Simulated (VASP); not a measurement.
A run of VASP 6.6.1 is set up as follows.

File POSCAR:

```
CrSeS
1.0
    3.1263625349      0.0000000000      0.0000000000
   -1.5631812675      2.7075093767      0.0000000000
    0.0000000000      0.0000000000     30.2576682784
Cr S Se
1 1 1
Direct
    0.3333333333      0.6666666667      0.2994968660
    0.6666666667      0.3333333333      0.3466627345
    0.6666666667      0.3333333333      0.2461761787
```

Contents of INCAR.step1:

```
ALGO     = Normal         # electronic algorithm
DIPOL    = 0.5 0.5 0.297
EDIFF    = 1E-5           # SCF threshold, eV
EDIFFG   = -0.005         # ionic threshold
ENCUT    = 550            # plane-wave cutoff, eV
GGA      = PE             # functional
GGA_COMPAT= F            
IBRION   = 2              # ionic algorithm
IDIPOL   = 3            
ISIF     = 3              # what is computed and relaxed
ISMEAR   = -1             # smearing method
LASPH    = T              # aspherical terms in the spheres
LATTICE_CONSTRAINTS= .TRUE. .TRUE. .FALSE.
LCHARG   = F              # write CHGCAR
LDIPOL   = T            
LREAL    = F              # projectors in reciprocal space
LWAVE    = T              # write WAVECAR
NELM     = 120            # most SCF steps
NELMDL   = -8           
NELMIN   = 4            
NSW      = 100            # ionic steps
PREC     = Accurate       # precision mode
SIGMA    = 0.02           # smearing width, eV
```

The input INCAR.step2:

```
ALGO     = Normal         # electronic algorithm
DIPOL    = 0.5 0.5 0.297
EDIFF    = 1E-7           # SCF threshold, eV
EDIFFG   = -0.005         # ionic threshold
ENCUT    = 550            # plane-wave cutoff, eV
GGA_COMPAT= F            
IBRION   = 2              # ionic algorithm
IDIPOL   = 3            
ISIF     = 3              # what is computed and relaxed
ISMEAR   = -1             # smearing method
ISTART   = 1            
LASPH    = T              # aspherical terms in the spheres
LATTICE_CONSTRAINTS= .TRUE. .TRUE. .FALSE.
LCHARG   = F              # write CHGCAR
LDIPOL   = T            
LMIXTAU  = T            
LREAL    = F              # projectors in reciprocal space
LWAVE    = F              # write WAVECAR
METAGGA  = R2SCAN         # meta-GGA
NELM     = 120            # most SCF steps
NELMIN   = 4            
NSW      = 80             # ionic steps
PREC     = Accurate       # precision mode
SIGMA    = 0.02           # smearing width, eV
```

File KPOINTS:

```
k-points
0
Gamma
  12 12 1
```

Potentials or basis: VASP PAW PBE potentials, release 64 (Cr_pv, S, Se).

Command:

```bash
$ cat potpaw_PBE.64/Cr_pv/POTCAR potpaw_PBE.64/S/POTCAR potpaw_PBE.64/Se/POTCAR > POTCAR
$ cp INCAR.step1 INCAR
$ mpirun -np 1 vasp_std > vasp.out
$ cp INCAR.step2 INCAR
$ mpirun -np 1 vasp_std > vasp.out
```

Question: What does it give for the relaxed cell?

Answer: a = 3.126 Å, b = 3.126 Å, c = 30.258 Å, α = 90.00°, β = 90.00°, γ = 120.00°.

Question: What does it give for the space group after relaxing (to 0.1 Å)?

Answer: P3m1 (No. 156).

Final structure:
```
Cr S Se
1.0
     3.12550    0.00000    0.00000
    -1.56275    2.70677    0.00000
     0.00000    0.00000   30.25767
Cr S Se
1 1 1
Cartesian
  0.0000 1.8045 9.0600
  1.5628 0.9023 10.4732
  1.5628 0.9023 7.4667
```

Caveat: the relaxation moved the vacuum too, so the length across it says nothing of the material. Spin polarisation is off, so any magnetic state and its effect on volume and gap are missing.

The r2SCAN cell relaxation behind this (3 atoms in its input) took 31 min of wall time on one MPI rank of Intel Xeon 6975P-C (Granite Rapids). The host was shared with other jobs, which can slow a run.
